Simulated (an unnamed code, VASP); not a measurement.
**Al3GaN4 in VASP and in the unnamed code**

Contents of POSCAR:

```
Al3GaN4
1.0
   -5.0380822009      0.0000000000     -0.0000609628
    0.0000000000     -3.1249488261      0.0000000000
   -0.0065875349      0.0000000000     11.3207859611
Al Ga N
6 2 8
Direct
    0.4998255100      0.5000000000      0.7973347980
    0.4997972355      0.5000000000      0.3194180702
    0.9993411296      0.5000000000      0.1605809463
    0.9993694041      0.5000000000      0.6384976740
    0.9990474941      1.0000000000      0.8758992371
    0.9990192196      1.0000000000      0.3979825093
    0.5005100430      1.0000000000      0.0799576022
    0.5005383175      1.0000000000      0.5578743299
    0.8892977549      1.0000000000      0.0800113907
    0.8893260294      1.0000000000      0.5579281185
    0.8773715788      0.5000000000      0.7972761180
    0.8773433043      0.5000000000      0.3193593902
    0.3745960644      0.5000000000      0.1633428602
    0.3746243389      0.5000000000      0.6412595880
    0.3766378698      1.0000000000      0.8731370149
    0.3766095953      1.0000000000      0.3952202871
```

File INCAR.step1:

```
PREC = Accurate ; ENCUT = 520
ISMEAR = 0 ; SIGMA = 0.05
LREAL = Auto ; LASPH = T
NELM = 100 ; NBANDS = 56
GGA = PE ; ALGO = Normal
EDIFF = 1E-4 ; LWAVE = T
LCHARG = F
```

INCAR.step2

```
PREC = Accurate ; ENCUT = 520
EDIFF = 1E-7 ; ISMEAR = 0
SIGMA = 0.05 ; LREAL = Auto
LASPH = T ; NELM = 100
ALGO = Normal ; ISIF = 2
LWAVE = F ; LCHARG = T
METAGGA = R2SCAN ; LMIXTAU = T
LELF = T ; LVHAR = T
NBANDS = 56 ; ISTART = 1
```

File KPOINTS:

```
Automatic mesh
0
Gamma
  5 7 2
```

Input for the unnamed code:

```yaml
crystal:
  lattice:
    - [-5.0380822009, 0.0, -6.09628e-05]
    - [0.0, -3.1249488261, 0.0]
    - [-0.0065875349, 0.0, 11.3207859611]
  atoms:
    - { symbol: Al, position: [0.49982551, 0.5, 0.797334798] }
    - { symbol: Al, position: [0.4997972355, 0.5, 0.3194180702] }
    - { symbol: Al, position: [0.9993411296, 0.5, 0.1605809463] }
    - { symbol: Al, position: [0.9993694041, 0.5, 0.638497674] }
    - { symbol: Al, position: [0.9990474941, 1.0, 0.8758992371] }
    - { symbol: Al, position: [0.9990192196, 1.0, 0.3979825093] }
    - { symbol: Ga, position: [0.500510043, 1.0, 0.0799576022] }
    - { symbol: Ga, position: [0.5005383175, 1.0, 0.5578743299] }
    - { symbol: "N", position: [0.8892977549, 1.0, 0.0800113907] }
    - { symbol: "N", position: [0.8893260294, 1.0, 0.5579281185] }
    - { symbol: "N", position: [0.8773715788, 0.5, 0.797276118] }
    - { symbol: "N", position: [0.8773433043, 0.5, 0.3193593902] }
    - { symbol: "N", position: [0.3745960644, 0.5, 0.1633428602] }
    - { symbol: "N", position: [0.3746243389, 0.5, 0.641259588] }
    - { symbol: "N", position: [0.3766378698, 1.0, 0.8731370149] }
    - { symbol: "N", position: [0.3766095953, 1.0, 0.3952202871] }
basis:
  ecutwfc: 500
kpoints:
  mp_grid: { grid: [5, 7, 2] }
hamiltonian:
  xc: r2scan
scf:
  occupations: { method: gaussian, width: 0.05 }
output:
  forces: true
  stress: true
  eigenvalues: true
```

Alike in both runs: task single point; functional r2SCAN; k mesh 5 × 7 × 2; occupations gaussian, width 0.05 eV; no spin polarisation.

|  | VASP | unnamed code |
| --- | --- | --- |
| version | VASP 6.6.1 | unnamed code |
| potentials or method | VASP PAW PBE potentials, release 64 (Al, Ga_d, N) | scalar-relativistic, plane waves, PAW |
| plane-wave cutoff (eV) | 520 | 500 |
| valence electrons in the cell | 84 | 84 |

```csv
,VASP,unnamed code,unnamed code less VASP
gap on the k mesh at the Fermi level (eV),3.50,3.49,-0.012
least direct gap on the mesh (eV),3.50,3.49,-0.012
pressure (GPa),-4.5,-4.4,+0.02
"traceless stress, the component that is largest in VASP (GPa)",-6.07,-5.97,+0.106
rms of the force components (eV/Å),0.468,0.466,-0.0021
```

VASP's potentials were made for PBE, not for r2SCAN. Atom by atom the forces differ by 0.030 eV/Å (rms over components). With one functional, cell and mesh, what is left measures potentials, basis and numerics.

Run times:

|  | VASP | unnamed code |
| --- | --- | --- |
| wall time | not given | 29 s |
| run on | 1 core | 2 threads |
| processor | virtual AMD Turin | Arm Neoverse V1 |
| launch command | `mpirun -np 1 vasp_std > vasp.out` | `dft run input.yaml --threads 2 --pin off --max-ram 5120MiB --backend cpu --events-out ev --progress --plain --runs-dir out` |

Each time is that of a single run on a host shared with other jobs, which can slow it. A time includes anything else that the run computed. The unnamed code was a development build. These times show the scale of the cost.
